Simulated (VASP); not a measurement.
# GdO in VASP: a series of runs

GdO is run at these levels: PBEsol, B3LYP, PBE; tasks: single point.

Program: VASP 6.6.1. These are calculated values, not measurements. Logs are shortened: lines on timing, memory, paths and dates and some standing lists are left out, and cuts for length are marked.

## Step 1: The cell of the first run

The typed cell holds 2 atoms: a = 3.818 Å, b = 3.818 Å, c = 3.818 Å, α = 60.00°, β = 60.00°, γ = 60.00°.

## Step 2: Single point, PBEsol, collinear spin, ferromagnetic start (atoms moved at random)

Contents of INCAR:

```
  ALGO = All
  EDIFF = 1E-6
  ENCUT = 800
  GGA = PS
  GGA_COMPAT = False
  ISEARCH = 1
  ISIF = 2
  ISMEAR = -1
  ISPIN = 2
  KPAR = 4
  LASPH = True
  LCHARG = False
  LMAXMIX = 6
  LORBIT = 11
  LREAL = False
  LWAVE = False
  MAGMOM = 7 0
  NBANDS = 23
  NELM = 300
  PREC = Accurate
  SIGMA = 0.05
```

Contents of KPOINTS:

```
k-points
0
Gamma
  9 9 9
```

Contents of POSCAR:

```
GdO
1.0
    0.0000000000      2.7000000000      2.7000000000
    2.7000000000      0.0000000000      2.7000000000
    2.7000000000      2.7000000000      0.0000000000
Gd O
1 1
Direct
   -0.0272530000      0.0146560000      0.0104930000
    0.7515890000      0.7457130000      0.7674110000
```

Potentials or basis: VASP PAW PBE potentials, release 64 (Gd, O).

Started as:

```
$ cat potpaw_PBE.64/Gd/POTCAR potpaw_PBE.64/O/POTCAR > POTCAR
$ mpirun -np 4 vasp_std > vasp.out
```

OUTCAR:

```text
EDIFF = 1E-6
   ENCUT = 800
   GGA = PS
   ISIF = 2
   ISMEAR = -1
   ISPIN = 2
   LASPH = True
   LORBIT = 11
   LREAL = False
   NELM = 300
   PREC = Accurate

 ion  position               nearest neighbor table
   1  0.973  0.015  0.010-   2 2.28   2 2.29   2 2.36   2 2.43
   2  0.752  0.746  0.767-   1 2.28   1 2.29   1 2.36   1 2.43

  LATTYP: Found a face centered cubic cell.
 ALAT       =     5.4000000000

  Lattice vectors:

 A1 = (   0.0000000000,   2.7000000000,   2.7000000000)
 A2 = (   2.7000000000,   0.0000000000,   2.7000000000)
 A3 = (   2.7000000000,   2.7000000000,   0.0000000000)

Analysis of symmetry for initial positions (statically):
=====================================================================
 Subroutine PRICEL returns:
 Original cell was already a primitive cell.

 Routine SETGRP: Setting up the symmetry group for a
 face centered cubic supercell.

 Subroutine GETGRP returns: Found  1 space group operations
 (whereof  1 operations were pure point group operations)
 out of a pool of 48 trial point group operations.

The static configuration has the point symmetry C_1 .

Analysis of symmetry for dynamics (positions and initial velocities):
=====================================================================
 Subroutine PRICEL returns:
 Original cell was already a primitive cell.

 Routine SETGRP: Setting up the symmetry group for a
 face centered cubic supercell.

 Subroutine GETGRP returns: Found  1 space group operations
 (whereof  1 operations were pure point group operations)
 out of a pool of 48 trial point group operations.

The dynamic configuration has the point symmetry C_1 .

Analysis of structural, dynamic, and magnetic symmetry:
=====================================================================
 Subroutine PRICEL returns:
 Original cell was already a primitive cell.

 Routine SETGRP: Setting up the symmetry group for a
 face centered cubic supercell.

 Subroutine GETGRP returns: Found  1 space group operations
 (whereof  1 operations were pure point group operations)
 out of a pool of 48 trial point group operations.

The overall configuration has the point symmetry C_1 .

 Subroutine INISYM returns: Found  1 space group operations
 (whereof  1 operations are pure point group operations),
 and found     1 'primitive' translations

----------------------------------------------------------------------------------------

                                     Primitive cell

  volume of cell :      39.3660

  direct lattice vectors                    reciprocal lattice vectors
     0.000000000  2.700000000  2.700000000    -0.185185185  0.185185185  0.185185185
     2.700000000  0.000000000  2.700000000     0.185185185 -0.185185185  0.185185185
     2.700000000  2.700000000  0.000000000     0.185185185  0.185185185 -0.185185185

  length of vectors
     3.818376618  3.818376618  3.818376618     0.320750150  0.320750150  0.320750150

  position of ions in fractional coordinates (direct lattice)
     0.972747000  0.014656000  0.010493000
     0.751589000  0.745713000  0.767411000

  ion indices of the primitive-cell ions
   primitive index   ion index
                 1           1
                 2           2

----------------------------------------------------------------------------------------

 KPOINTS: k-points

Automatic generation of k-mesh.
 Grid dimensions read from file:
 generate k-points for:    9    9    9

 Generating k-lattice:

  Cartesian coordinates                     Fractional coordinates (reciprocal lattice)
    -0.020576132  0.020576132  0.020576132     0.111111111  0.000000000  0.000000000
     0.020576132 -0.020576132  0.020576132     0.000000000  0.111111111  0.000000000
     0.020576132  0.020576132 -0.020576132     0.000000000  0.000000000  0.111111111

  Length of vectors
     0.035638906  0.035638906  0.035638906

  Shift w.r.t. Gamma in fractional coordinates (k-lattice)
     0.000000000  0.000000000  0.000000000

 Subroutine IBZKPT returns following result:
 ===========================================

 Found    365 irreducible k-points:

 Following reciprocal coordinates:
            Coordinates               Weight
  0.000000  0.000000  0.000000      1.000000
  0.111111  0.000000  0.000000      2.000000
  0.000000  0.111111  0.000000      2.000000
  0.000000  0.000000  0.111111      2.000000
  0.111111  0.111111  0.111111      2.000000
  0.222222  0.000000  0.000000      2.000000
[... 16 lines left out ...]
  0.111111  0.000000  0.222222      2.000000
  0.111111  0.111111 -0.111111      2.000000
 [... further k-points ...]
   k-points           NKPTS =    365   k-points in BZ     NKDIM =    365   number of bands    NBANDS=     23
   number of dos      NEDOS =    301   number of ions     NIONS =      2
   total plane-waves  NPLWV =  46656
   dimension x,y,z NGX =    36 NGY =   36 NGZ =   36
   dimension x,y,z NGXF=    72 NGYF=   72 NGZF=   72
   ions per type =               1   1
   NGX,Y,Z   is equivalent  to a cutoff of  15.67, 15.67, 15.67 a.u.
   NGXF,Y,Z  is equivalent  to a cutoff of  31.35, 31.35, 31.35 a.u.
 SYSTEM =  unknown system
   PREC   = accura    normal or accurate (medium, high low for compatibility)
   ISTART =      0    job   : 0-new  1-cont  2-samecut
   ICHARG =      2    charge: 1-file 2-atom 10-const
   ISPIN  =      2    spin polarized calculation?
   LNONCOLLINEAR =      F non collinear calculations
   LSORBIT =      F    spin-orbit coupling
   LASPH  =      T    aspherical Exc in radial PAW
   ENCUT  =  800.0 eV  58.80 Ry    7.67 a.u.   8.81  8.81  8.81*2*pi/ulx,y,z
   NELM   =    300;   NELMIN=  2; NELMDL= -5     # of ELM steps
   EDIFF  = 0.1E-05   stopping-criterion for ELM
   LREAL  =      F    real-space projection
   EDIFFG = 0.1E-04   stopping-criterion for IOM
   NSW    =      0    number of steps for IOM
   IBRION =     -1    ionic relax: 0-MD 1-quasi-New 2-CG
   NFREE  =      0    steps in history (QN), initial steepest desc. (CG)
   ISIF   =      2    stress and relaxation
   ISYM   =      2    0-nonsym 1-usesym 2-fastsym
   POTIM  = 0.5000    time-step for ionic-motion
   TEBEG  =    0.0;   TEEND  =   0.0 temperature during run
   PSTRESS=    0.0 pullay stress
   NELECT =      24.0000    total number of electrons
   NUPDOWN=      -1.0000    fix difference up-down
   EMIN   =  10.00;   EMAX   =-10.00  energy-range for DOS
   EFERMI =   0.00;   METHOD = LEGACY
   ISMEAR =    -1;   SIGMA  =   0.05  broadening in eV -4-tet -1-fermi 0-gaus
   EFERMI_NEDOS =   21; number of points for ismear=-14 and -15
   IALGO  =     58    algorithm
   IMIX   =      4    mixing-type and parameters
     AMIX     =   0.40;   BMIX     =  1.00
     AMIX_MAG =   1.60;   BMIX_MAG =  1.00
  volume/ion in A,a.u.               =      19.68       132.83
  Fermi-wavevector in a.u.,A,eV,Ry     =   1.388156  2.623234 26.218100  1.926976
  Thomas-Fermi vector in A             =   2.512309
   LORBIT       =     11    0 simple, 1 ext, 2 COOP (PROOUT), +10 PAW based schemes
   GGA     = PS    functional components
   LHFCALC =     F    Hartree Fock is set to
   AEXX    =    0.0000 exact exchange contribution
   IVDW    =     0    specifies the selected vdW correction
   LEPSILON=     F    determine dielectric tensor
   LRPA    =     F    only Hartree local field effects (RPA)
 spin polarized calculation
  energy-cutoff  :      800.00
  volume of cell :       39.37
 maximum number of plane-waves:      2085
   NGX = 17   NGY = 17   NGZ = 17

 number of electron      23.9999999 magnetization       7.5428422

 Free energy of the ion-electron system (eV)
  ---------------------------------------------------
  ext. energy  EPLUGINS =         0.00000000
  ---------------------------------------------------
  free energy    TOTEN  =       -22.69387932 eV

  energy without entropy =      -22.67726554  energy(sigma->0) =      -22.68557243

 E-fermi :   3.9229     XC(G=0): -10.2946

 val. band max:        3.9224608674   @ k =   0.1111  -0.2222   0.2222
 cond. band min:       3.9275917102   @ k =  -0.2222  -0.4444  -0.2222
 fundamental gap:      0.0051308429
 Fermi energy:         3.9228813106

 spin component 1

 k-point     1 :       0.0000    0.0000    0.0000
  band No.  band energies     occupation
      1     -41.5366      1.00000
      2     -18.8265      1.00000
      3     -18.8241      1.00000
      4     -18.8115      1.00000
      5     -15.4274      1.00000
      6      -2.0665      1.00000
[... 15 lines left out ...]
     22      15.0561      0.00000
     23      15.2314      0.00000

 k-point     2 :       0.1111    0.0000    0.0000
  band No.  band energies     occupation
      1     -41.5323      1.00000
      2     -18.9352      1.00000
      3     -18.8352      1.00000
      4     -18.8259      1.00000
      5     -15.3302      1.00000
      6      -2.0263      1.00000
[... 564 lines left out ...]
 k-point    24 :       0.1111    0.1111   -0.1111
  band No.  band energies     occupation
      1     -41.5217      1.00000
      2     -19.1877      1.00000
      3     -18.8775      1.00000
      4     -18.8671      1.00000
      5     -15.0631      1.00000
      6      -2.2586      1.00000
[... 15 lines left out ...]
     22      12.9449      0.00000
     23      15.2301      0.00000

 [... further k-points ...]

 spin component 2

 k-point     1 :       0.0000    0.0000    0.0000
  band No.  band energies     occupation
      1     -38.3942      1.00000
      2     -16.5222      1.00000
      3     -16.5138      1.00000
      4     -16.4792      1.00000
      5     -15.3574      1.00000
      6      -1.6822      1.00000
[... 15 lines left out ...]
     22      16.0061      0.00000
     23      16.2276      0.00000

 k-point     2 :       0.1111    0.0000    0.0000
  band No.  band energies     occupation
      1     -38.3885      1.00000
      2     -16.7736      1.00000
      3     -16.5263      1.00000
      4     -16.5063      1.00000
      5     -15.1193      1.00000
      6      -1.6442      1.00000
[... 564 lines left out ...]
 k-point    24 :       0.1111    0.1111   -0.1111
  band No.  band energies     occupation
      1     -38.3743      1.00000
      2     -17.2616      1.00000
      3     -16.5788      1.00000
      4     -16.5532      1.00000
      5     -14.6356      1.00000
      6      -1.8538      1.00000
[... 15 lines left out ...]
     22      14.0274      0.00000
     23      16.2606      0.00000

 [... further k-points ...]
[... 5 lines left out ...]
  --------------------------------------------------------------------------------------
  -------------------------------------------------------------------------------------
  Total       -1.0013664     -0.9516443     -1.0025643     -0.0064081     -0.0135889      0.1604144
  in kB      -40.7551341    -38.7314678    -40.8038847     -0.2608048     -0.5530626      6.5287880
  external PRESSURE =     -40.0968289 kB  Pullay stress =       0.0000000 kB

 VOLUME and BASIS-vectors are now :
 -----------------------------------------------------------------------------
  energy-cutoff  :      800.00
  volume of cell :       39.37
      direct lattice vectors                 reciprocal lattice vectors
     0.000000000  2.700000000  2.700000000    -0.185185185  0.185185185  0.185185185
     2.700000000  0.000000000  2.700000000     0.185185185 -0.185185185  0.185185185
     2.700000000  2.700000000  0.000000000     0.185185185  0.185185185 -0.185185185

 POSITION                                       TOTAL-FORCE (eV/Angst)
 -----------------------------------------------------------------------------------
      0.06790      2.65475      2.66599        -0.032743      0.174462      0.013725
      4.08543      4.10130      4.04272         0.032743     -0.174462     -0.013725
 -----------------------------------------------------------------------------------
    total drift:                               -0.000039     -0.000280     -0.000041

  FREE ENERGIE OF THE ION-ELECTRON SYSTEM (eV)
  ---------------------------------------------------
  free  energy   TOTEN  =       -22.6938793205 eV

  energy  without entropy=      -22.6772778299  energy(sigma->0) =      -22.68557858

 total charge

# of ion       s       p       d       f       tot
--------------------------------------------------
    1        2.032   5.616   0.482   7.071  15.201
    2        1.560   3.411   0.000   0.000   4.971
--------------------------------------------------
tot          3.592   9.027   0.482   7.071  20.172

 magnetization (x)

# of ion       s       p       d       f       tot
--------------------------------------------------
    1        0.003  -0.048   0.178   6.744   6.876
    2        0.002  -0.024   0.000   0.000  -0.023
--------------------------------------------------
tot          0.004  -0.073   0.178   6.744   6.854
```

It took 17 min on 4 MPI ranks of Intel Xeon 6975P-C (Granite Rapids), shared host; peak memory 2.1 GiB.

What came out:

```yaml
Free_energy: -22.6939 eV
Pressure: -4.0 GPa
Largest_force: 0.178 eV/Å
Net_moment: 7.54 μB per cell
Site_moments: Gd +6.88; O -0.02 μB
Valence_electrons_inside_the_program's_atomic_spheres: Gd 15.20; O 4.97
```

Forces on the atoms (eV/Å):
```
Gd  -0.033  0.174  0.014
O    0.033 -0.174 -0.014
```

Levels at points of the mesh, in eV from the Fermi level:
Spin up:
```tsv
k point	band 12	band 13	band 14	band 15	band 16	band 17	band 18	band 19	band 20	band 21
(0.00, 0.00, 0.00)	-4.69	-4.59	-4.59	-4.54	-2.19	2.49	2.53	4.14	4.71	4.87
```
Spin down:
```csv
k point,band 5,band 6,band 7,band 8,band 9,band 10,band 11,band 12
"(0.00, 0.00, 0.00)",-19.28,-5.61,-5.58,-5.49,-1.49,0.41,0.41,0.42
```

Caveat: the cell differs from its parent crystal (atoms moved at random); the cell stands under tension; the PAW data sets were made with another functional, which shifts forces and pressure a little; spin-orbit coupling is left out, which moves the levels of the heavy elements; a cell with one magnetic atom can't hold antiferromagnetic order, which such compounds often take; semilocal functionals describe open f shells poorly, which spoils levels, moments and volumes.

(Part 1 of 2 ends here.)
